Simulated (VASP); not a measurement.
# Ni (Pm-3m) in VASP: further runs, part 2 of 2

VASP 6.6.1. Earlier steps stand in the parts before.

## (4) Single point, r2SCAN, collinear spin, ferromagnetic start (11.76 Å³/atom)

This run uses another cell than the first one, of 11.76 Å³/atom.

Contents of POSCAR:

```
Ni
1.0
    2.2741064891      0.0000000000      0.0000000000
    0.0000000000      2.2741064891      0.0000000000
    0.0000000000      0.0000000000      2.2741064891
Ni
1
Direct
    0.0000000000      0.0000000000      0.0000000000
```

Contents of INCAR.step1:

```
SYSTEM = Ni
PREC = Accurate
ENCUT = 520
ISMEAR = -1
SIGMA = 0.05
LREAL = .False.
LASPH = .True.
NELM = 150
ISPIN = 2
MAGMOM = 0.884
LMAXMIX = 4
NBANDS = 15
GGA = PE
ALGO = Normal
EDIFF = 1E-4
LWAVE = .True.
LCHARG = .False.
```

Contents of INCAR.step2:

```
SYSTEM = Ni
PREC = Accurate
ENCUT = 520
EDIFF = 1E-7
ISMEAR = -1
SIGMA = 0.05
LREAL = .False.
LASPH = .True.
NELM = 150
ALGO = Normal
ISIF = 2
LWAVE = .False.
LCHARG = .False.
ISPIN = 2
MAGMOM = 0.884
LORBIT = 11
LMAXMIX = 4
METAGGA = R2SCAN
LMIXTAU = .True.
NBANDS = 15
ISTART = 1
```

Contents of KPOINTS:

```
Automatic mesh
0
Gamma
  15 15 15
  0 0 0
```

Launch:

```console
$ cat potpaw_PBE.64/Ni/POTCAR > POTCAR
$ cp INCAR.step1 INCAR
$ mpirun -np 1 vasp_std > vasp.out
$ cp INCAR.step2 INCAR
$ mpirun -np 1 vasp_std > vasp.out
```

Wall time 2.3 min (1 thread of AMD EPYC 9R45 (Zen 5), shared host); peak memory 0.12 GiB.

Results (log left out):

| Property | Result |
| --- | --- |
| Free energy | -11.1691 eV |
| Pressure | 7.1 GPa |
| Net moment | 0.80 μB per cell |
| Site moments | Ni +0.81 μB |
| Valence electrons inside the program's atomic spheres | Ni 9.40 |

Levels at points of the mesh, in eV from the Fermi level:
Spin up:
| k point | band 2 | band 3 | band 4 | band 5 | band 6 | band 7 | band 8 | band 9 |
| --- | --- | --- | --- | --- | --- | --- | --- | --- |
| (0.00, 0.00, 0.00) | -4.43 | -4.43 | -0.86 | -0.86 | -0.86 | 21.05 | 21.05 | 21.05 |
Spin down:
```tsv
k point	band 1	band 2	band 3	band 4	band 5	band 6	band 7	band 8	band 9	band 10
(0.00, 0.00, 0.00)	-8.83	-3.49	-3.49	0.40	0.40	0.40	21.28	21.28	21.28	25.02
```

Caveat: the cell stands under pressure; the PAW data sets were made with another functional, which shifts forces and pressure a little.

## (5) Single point, r2SCAN, collinear spin, ferromagnetic start

This run uses another cell than the first one, of 12.25 Å³/atom.

Contents of POSCAR:

```
Ni
1.0
    2.3052625044      0.0000000000      0.0000000000
    0.0000000000      2.3052625044      0.0000000000
    0.0000000000      0.0000000000      2.3052625044
Ni
1
Direct
    0.0000000000      0.0000000000      0.0000000000
```

Contents of INCAR.step1:

```
PREC = Accurate ; ENCUT = 520
ISMEAR = -1 ; SIGMA = 0.05
LREAL = F ; LASPH = T
NELM = 150 ; ISPIN = 2
MAGMOM = 0.8 ; LMAXMIX = 4
NBANDS = 15 ; GGA = PE
ALGO = Normal ; EDIFF = 1E-4
LWAVE = T ; LCHARG = F
```

Contents of INCAR.step2:

```
PREC = Accurate ; ENCUT = 520
EDIFF = 1E-6 ; ISMEAR = -1
SIGMA = 0.05 ; LREAL = F
LASPH = T ; NELM = 150
ALGO = Normal ; ISIF = 2
LWAVE = F ; LCHARG = F
ISPIN = 2 ; MAGMOM = 0.8
LORBIT = 11 ; LMAXMIX = 4
METAGGA = R2SCAN ; LMIXTAU = T
NBANDS = 15 ; ISTART = 1
```

Contents of KPOINTS:

```
regular mesh
0
Gamma
  14 14 14
```

Launch:

```console
$ cat potpaw_PBE.64/Ni/POTCAR > POTCAR
$ cp INCAR.step1 INCAR
$ mpirun -np 1 vasp_std > vasp.out
$ cp INCAR.step2 INCAR
$ mpirun -np 1 vasp_std > vasp.out
```

Run time: 3.4 min. Hardware: 1 thread of AMD EPYC 9R45 (Zen 5), shared host; peak memory 0.12 GiB.

The run converged. Its results:

| Quantity | Value |
| --- | --- |
| Free energy | -11.1806 eV |
| Pressure | 0.1 GPa |
| Net moment | 0.85 μB per cell |
| Site moments | Ni +0.86 μB |
| Valence electrons inside the program's atomic spheres | Ni 9.33 |

Levels at points of the mesh, in eV from the Fermi level:
Spin up:
```
           k point  band 1  band 2  band 3  band 4  band 5  band 6  band 7  band 8  band 9  band 10
(0.00, 0.00, 0.00)   -8.52   -4.28   -4.28   -0.91   -0.91   -0.91   20.52   20.52   20.52    24.14
(0.50, 0.00, 0.00)   -4.44   -3.84   -1.97   -1.97   -1.22   -0.82    3.54   25.63   28.14    28.26
(0.50, 0.50, 0.00)   -4.84   -3.43   -1.76   -1.76   -0.13    5.39    5.39   11.62   11.84    32.66
(0.50, 0.50, 0.50)   -3.91   -3.91   -3.91   -0.07   -0.07   12.39   12.39   12.39   14.63    17.64
```
Spin down:
```
           k point  band 3  band 4  band 5  band 6  band 7  band 8
(0.00, 0.00, 0.00)   -3.27    0.39    0.39    0.39   20.75   20.75
(0.50, 0.00, 0.00)   -1.28   -0.77   -0.77    0.49    4.35   25.63
(0.50, 0.50, 0.00)   -0.53   -0.53    1.20    5.42    5.42   12.00
(0.50, 0.50, 0.50)   -2.93    1.26    1.26   12.57   12.57   12.57
```

Caveat: the PAW data sets were made with another functional, which shifts forces and pressure a little.

## (6) Single point, r2SCAN, collinear spin, ferromagnetic start (12.25 Å³/atom)

This run uses another cell than the first one, of 12.25 Å³/atom.

POSCAR is that of step 5.

Contents of INCAR.step1:

```
  PREC = Accurate
  ENCUT = 520
  ISMEAR = -1
  SIGMA = 0.05
  LREAL = F
  LASPH = T
  NELM = 150
  ISPIN = 2
  MAGMOM = 0.884
  LMAXMIX = 4
  NBANDS = 15
  GGA = PE
  ALGO = Normal
  EDIFF = 1E-4
  LWAVE = T
  LCHARG = F
```

Contents of INCAR.step2:

```
  PREC = Accurate
  ENCUT = 520
  EDIFF = 1E-7
  ISMEAR = -1
  SIGMA = 0.05
  LREAL = F
  LASPH = T
  NELM = 150
  ALGO = Normal
  ISIF = 2
  LWAVE = F
  LCHARG = F
  ISPIN = 2
  MAGMOM = 0.884
  LORBIT = 11
  LMAXMIX = 4
  METAGGA = R2SCAN
  LMIXTAU = T
  NBANDS = 15
  ISTART = 1
```

Contents of KPOINTS:

```
regular mesh
0
Gamma
  15 15 15
```

Potentials or basis: VASP PAW PBE potentials, release 64 (Ni).

Launch:

```console
$ cat potpaw_PBE.64/Ni/POTCAR > POTCAR
$ cp INCAR.step1 INCAR
$ mpirun -np 1 vasp_std > vasp.out
$ cp INCAR.step2 INCAR
$ mpirun -np 1 vasp_std > vasp.out
```

OUTCAR:

```text
PREC = Accurate
   ENCUT = 520
   EDIFF = 1E-7
   ISMEAR = -1
   LREAL = F
   LASPH = T
   NELM = 150
   ISIF = 2
   ISPIN = 2
   LORBIT = 11
   METAGGA = R2SCAN
   ISTART = 1

 ion  position               nearest neighbor table
   1  0.000  0.000  0.000-

  LATTYP: Found a simple cubic cell.
 ALAT       =     2.3052625044

  Lattice vectors:

 A1 = (   2.3052625044,   0.0000000000,   0.0000000000)
 A2 = (   0.0000000000,   2.3052625044,   0.0000000000)
 A3 = (   0.0000000000,   0.0000000000,   2.3052625044)

Analysis of symmetry for initial positions (statically):
[... 1069 lines left out ...]
  -------------------------------------------------------------------------------------
  Total        0.0119479      0.0119479      0.0119479     -0.0000000      0.0000000     -0.0000000
  in kB        1.5625732      1.5625732      1.5625732     -0.0000000      0.0000000     -0.0000000
  external PRESSURE =       1.5625732 kB  Pullay stress =       0.0000000 kB

 VOLUME and BASIS-vectors are now :
 -----------------------------------------------------------------------------
  energy-cutoff  :      520.00
  volume of cell :       12.25
      direct lattice vectors                 reciprocal lattice vectors
     2.305262504  0.000000000  0.000000000     0.433790077  0.000000000  0.000000000
     0.000000000  2.305262504  0.000000000     0.000000000  0.433790077  0.000000000
     0.000000000  0.000000000  2.305262504     0.000000000  0.000000000  0.433790077

 POSITION                                       TOTAL-FORCE (eV/Angst)
 -----------------------------------------------------------------------------------
      0.00000      0.00000      0.00000         0.000000      0.000000      0.000000
 -----------------------------------------------------------------------------------
    total drift:                                0.000000      0.000000     -0.000000

  FREE ENERGIE OF THE ION-ELECTRON SYSTEM (eV)
  ---------------------------------------------------
  free  energy   TOTEN  =       -11.1801559875 eV

  energy  without entropy=      -11.1653377687  energy(sigma->0) =      -11.17274688

 total charge

# of ion       s       p       d       tot
------------------------------------------
    1        0.536   0.421   8.373   9.330

 magnetization (x)

# of ion       s       p       d       tot
------------------------------------------
    1       -0.002  -0.006   0.854   0.845
```

OUTCAR.step1:

```text
PREC = Accurate
   ENCUT = 520
   ISMEAR = -1
   LREAL = F
   LASPH = T
   NELM = 150
[... 1099 lines left out ...]

 POSITION                                       TOTAL-FORCE (eV/Angst)
 -----------------------------------------------------------------------------------
      0.00000      0.00000      0.00000         0.000000      0.000000      0.000000
 -----------------------------------------------------------------------------------
    total drift:                                0.000000      0.000000     -0.000000

  FREE ENERGIE OF THE ION-ELECTRON SYSTEM (eV)
  ---------------------------------------------------
  free  energy   TOTEN  =        -4.7774569224 eV

  energy  without entropy=       -4.7614152027  energy(sigma->0) =       -4.76943606
```

Run time: 2.2 min. Hardware: 1 thread of AMD EPYC 9R45 (Zen 5), shared host; peak memory 0.12 GiB.

What came out:

```
Free energy                                           : -11.1802 eV
Pressure                                              : 0.2 GPa
Net moment                                            : 0.83 μB per cell
Site moments                                          : Ni +0.84 μB
Valence electrons inside the program's atomic spheres : Ni 9.33
```

Caveat: the PAW data sets were made with another functional, which shifts forces and pressure a little.

## (7) The runs side by side

```csv
cell,k mesh,gap on the mesh (eV),pressure (GPa),moment (μB)
"a = 2.209 Å, 1 atom",15 × 15 × 15,none,24.7,0.47
"a = 2.242 Å, 1 atom",15 × 15 × 15,none,14.9,0.67
"a = 2.274 Å, 1 atom",15 × 15 × 15,none,7.1,0.80
"a = 2.305 Å, 1 atom",14 × 14 × 14,none,0.1,0.85
"a = 2.305 Å, 1 atom",15 × 15 × 15,none,0.2,0.83
```

Alike in all rows: task single point; level r2SCAN; potentials or basis VASP PAW PBE potentials, release 64 (Ni); spin collinear, ferromagnetic start; cutoff (eV) 520; smearing fermi-dirac 0.05 eV.

Caveats: the PAW data sets were made with another functional, which shifts forces and pressure a little; the cell stands under pressure (at least some runs).

Absolute energies hang on the potentials; compare differences alone.
